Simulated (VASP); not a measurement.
Wanted: the native input for a VASP 6.6.1 run.

* Task: single point
* Functional: PBE
* Potentials or basis: VASP PAW PBE potentials, release 64 (B, Hf_pv, Cd)
* Cutoff: 520 eV
* k mesh: 3 × 3 × 4
* Occupations: methfessel-paxton, width 0.15 eV
* Spin: no spin polarisation
* Dipole correction: no
* Further INCAR settings: ALGO = Normal; EDIFF = 1e-07; NBANDS = 48

The structure of HfCdB lies in POSCAR:

```
HfCdB
1.0
    3.4731734600      6.0157128900      0.0000000000
   -3.4731750000      6.0157137800      0.0000000000
    0.0000000000      0.0000000000      3.7208870000
B Hf Cd
3 3 3
Direct
   -0.0198945243      0.0161770905      0.5579543265
    0.3257016994      0.3309025598      0.5328939041
    0.6679253080      0.6587953250      0.5049559420
    0.5968504312      0.3992096791      0.0046456665
    0.4044539194     -0.0073467019     -0.0170123414
    0.0032633267      0.6061062572      0.0101567180
    0.3112733252      0.6777024630      0.4954482627
    0.6616815711     -0.0013613274      0.4876108842
    0.0001615594      0.3311123464      0.5049825485
```

One way to write it, as run:

INCAR

```
SYSTEM = HfCdB
ALGO = Normal ; EDIFF = 1E-7
ENCUT = 520 ; GGA = PE
ISIF = 2 ; ISMEAR = 1
LASPH = .True. ; LCHARG = .False.
LREAL = .False. ; LWAVE = .False.
NBANDS = 48 ; NELM = 100
PREC = Accurate ; SIGMA = 0.15
```

KPOINTS

```
k-points
0
Gamma
  3 3 4
  0 0 0
```

Potentials or basis: VASP PAW PBE potentials, release 64 (B, Hf_pv, Cd).

The run is started by

```bash
$ cat potpaw_PBE.64/B/POTCAR potpaw_PBE.64/Hf_pv/POTCAR potpaw_PBE.64/Cd/POTCAR > POTCAR
$ mpirun -np 1 vasp_std > vasp.out
```

Results of the run:

| Item | Value |
| --- | --- |
| Pressure | -2.9 GPa |
| Largest force | 3.735 eV/Å |

Caveat: the k points lie up to 0.42 Å⁻¹ apart; forces of over 1 eV/Å act on the atoms, so gaps and moduli don't describe the material at rest.

It took 2.7 min on 1 thread of Intel(R) Xeon(R) Platinum 8259CL CPU @ 2.50GHz (Skylake/Cascade Lake), on a shared host, peak memory 0.34 GiB.
